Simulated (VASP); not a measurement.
Set up this calculation in VASP 6.6.1, as the native input.

```yaml
Task: single point
Functional: r2SCAN
Potentials_or_basis: VASP PAW PBE potentials, release 64 (Ag)
Cutoff: 520 eV
k_mesh: 14 × 14 × 4
Occupations: fermi-dirac, width 0.1 eV
Spin: no spin polarisation
Dipole_correction: no
Further_INCAR_settings: ALGO = Normal; EDIFF = 1e-06; NBANDS = 30
```

The system is Ag.

```xyz
4
Lattice="3.0018 0.0000 0.0000 -1.5009 2.5997 0.0000 0.0000 0.0000 9.9257" Properties=species:S:1:pos:R:3 pbc="T T T"
Ag    0.0000    1.7331    2.4814
Ag    1.5009    0.8666    7.4443
Ag    1.5009    2.5997    9.9257
Ag    1.5009    2.5997    4.9628
```

This isn't the form of Ag at room conditions, which is fcc.

These files were run (other wordings do the same):

POSCAR

```
Ag
1.0
    3.0018372028      0.0000000000      0.0000000000
   -1.5009186014      2.5996672757      0.0000000000
    0.0000000000      0.0000000000      9.9256923910
Ag
4
Direct
    0.3333333333      0.6666666667      0.2500000000
    0.6666666667      0.3333333333      0.7500000000
    1.0000000000      1.0000000000      1.0000000000
    1.0000000000      1.0000000000      0.5000000000
```

INCAR.step1

```
SYSTEM = Ag
  ALGO = Normal
  EDIFF = 1E-4
  ENCUT = 520
  GGA = PE
  ISMEAR = -1
  LASPH = .TRUE.
  LCHARG = .FALSE.
  LREAL = .FALSE.
  LWAVE = .TRUE.
  NBANDS = 30
  NELM = 80
  PREC = Accurate
  SIGMA = 0.1
```

INCAR.step2

```
SYSTEM = Ag
  ALGO = Normal
  EDIFF = 1E-6
  ENCUT = 520
  ISIF = 2
  ISMEAR = -1
  ISTART = 1
  LASPH = .TRUE.
  LCHARG = .FALSE.
  LMIXTAU = .TRUE.
  LREAL = .FALSE.
  LWAVE = .FALSE.
  METAGGA = R2SCAN
  NBANDS = 30
  NELM = 80
  PREC = Accurate
  SIGMA = 0.1
```

KPOINTS

```
k-points
0
G
  14 14 4
  0 0 0
```

Potentials or basis: VASP PAW PBE potentials, release 64 (Ag).

Command:

```bash
$ cat potpaw_PBE.64/Ag/POTCAR > POTCAR
$ cp INCAR.step1 INCAR
$ mpirun -np 1 vasp_std > vasp.out
$ cp INCAR.step2 INCAR
$ mpirun -np 1 vasp_std > vasp.out
```

Results of the run:

- Pressure: -8.3 GPa
- Band gap on the k mesh: zero (bands 22 and 23 overlap by 6.08 eV)

Caveat: the cell stands under tension; the PAW data sets were made with another functional, which shifts forces and pressure a little.

Wall time 3.1 min on 1 thread of Intel(R) Xeon(R) 6975P-C (Granite Rapids), with other jobs on the host, peak memory 0.29 GiB.
